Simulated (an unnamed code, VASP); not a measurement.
# Li in VASP and in the unnamed code

The input INCAR:

```
PREC = Accurate
ENCUT = 750
EDIFF = 1E-6
ISMEAR = 0
SIGMA = 0.1
LREAL = False
LASPH = True
NELM = 120
ALGO = Normal
ISIF = 2
LWAVE = False
LCHARG = False
GGA = PE
NBANDS = 14
GGA_COMPAT = False
```

The input KPOINTS:

```
regular mesh
0
Gamma
  6 6 2
```

POSCAR

```
Li
1.0
    3.0343856762      0.0000000000      0.0000000000
   -1.5171928381      2.6278550805      0.0000000000
    0.0000000000      0.0000000000     10.2162076700
Li
4
Direct
    0.0000000000      0.0000000000      0.0000000000
    0.3333333333      0.6666666667      0.2500000000
    0.0000000000      0.0000000000      0.5000000000
    0.6666666667      0.3333333333      0.7500000000
```

Input for the unnamed code:

```yaml
crystal:
  lattice:
    - [3.0343856762, 0.0, 0.0]
    - [-1.5171928381, 2.6278550805, 0.0]
    - [0.0, 0.0, 10.21620767]
  atoms:
    - { symbol: Li, position: [0.0, 0.0, 0.0] }
    - { symbol: Li, position: [0.3333333333, 0.6666666667, 0.25] }
    - { symbol: Li, position: [0.0, 0.0, 0.5] }
    - { symbol: Li, position: [0.6666666667, 0.3333333333, 0.75] }
basis:
  ecutwfc: 420
kpoints:
  mp_grid: { grid: [6, 6, 2] }
hamiltonian:
  xc: pbe
scf:
  occupations: { method: gaussian, width: 0.1 }
  n_extra_bands: 5
  max_iter: 51
output:
  forces: true
  stress: true
  eigenvalues: true
```

Alike in both runs: task single point; functional PBE; k mesh 6 × 6 × 2; occupations gaussian, width 0.1 eV; no spin polarisation.

```csv
,VASP,unnamed code
version,VASP 6.6.1,unnamed code
potentials or method,"VASP PAW PBE potentials, release 64 (Li_sv)","scalar-relativistic, plane waves, PAW"
plane-wave cutoff (eV),750,420
valence electrons in the cell,12,12
```

|  | VASP | unnamed code | unnamed code less VASP |
| --- | --- | --- | --- |
| gap on the k mesh at the Fermi level (eV) | none | none | - |
| pressure (GPa) | -0.2 | -0.1 | +0.13 |
| traceless stress, the component that is largest in VASP (GPa) | -1.68 | -1.68 | -0.001 |

A gap of «none» marks a metal or a gap that the smearing closes.

The k mesh is coarse, so the values compare programs but aren't converged.

How long it took:

- unnamed code: 1.6 s of wall time on 1 thread (processor not recorded), started by `dft run input.yaml --threads 1 --pin off --max-ram 1331MiB --backend cpu --events-out ev --progress --plain --runs-dir out`.

Each run was timed once on a host shared with other jobs, which can slow it. A time includes anything else that the run computed. The unnamed code was a development build. These times show the scale of the cost.
